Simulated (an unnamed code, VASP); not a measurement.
# Two plane-wave programs on Si3B4

```
CELL_PARAMETERS angstrom
4.27504 -1.58758 0.00000
4.27504 1.58758 0.00000
-1.23364 0.00000 5.48254
ATOMIC_POSITIONS crystal
Si 0.82817 0.82817 0.90626
Si 0.17183 0.17183 0.09374
Si 0.50000 0.50000 0.50000
B 0.56376 0.56376 0.89341
B 0.43624 0.43624 0.10659
B 0.22106 0.22106 0.45209
B 0.77894 0.77894 0.54791
```

Change from the starting cell: species swapped into the Fe3Se4 type (C2/m, No. 12).

Alike in both runs: task relaxation of cell and atoms; functional PBE; k mesh 10 × 10 × 6; occupations gaussian, width 0.1 eV; no spin polarisation.

```csv
,VASP,unnamed code
version,VASP 6.6.1,unnamed code
potentials or method,"VASP PAW PBE potentials, release 64 (Si, B)","scalar-relativistic, plane waves, PAW"
plane-wave cutoff (eV),600,420
valence electrons in the cell,24,24
```

The unnamed code gave:

- gap on the k mesh at the Fermi level, each at its own relaxed structure (eV): none
- relaxed volume (Å³/atom): 10.71
- relaxed length of the cell vector where the two differ most in proportion (Å): 5.587

Estimate VASP's values.

gap on the k mesh at the Fermi level, each at its own relaxed structure (eV): none; relaxed volume (Å³/atom): 10.71; relaxed length of the cell vector where the two differ most in proportion (Å): 5.585.

A gap of «none» marks a metal or a gap that the smearing closes.

How long it took:

- unnamed code: 111 s of wall time on 1 thread of an Arm Neoverse V1, started by `dft run input.yaml --threads 1 --pin off --max-ram 2560MiB --backend cpu --events-out ev --progress --plain --runs-dir out`.

Each time is that of a single run on a host shared with other jobs, which can slow it. The unnamed code's time covers its whole relaxation, of 8 steps. The unnamed code was a development build. These times show the scale of the cost.
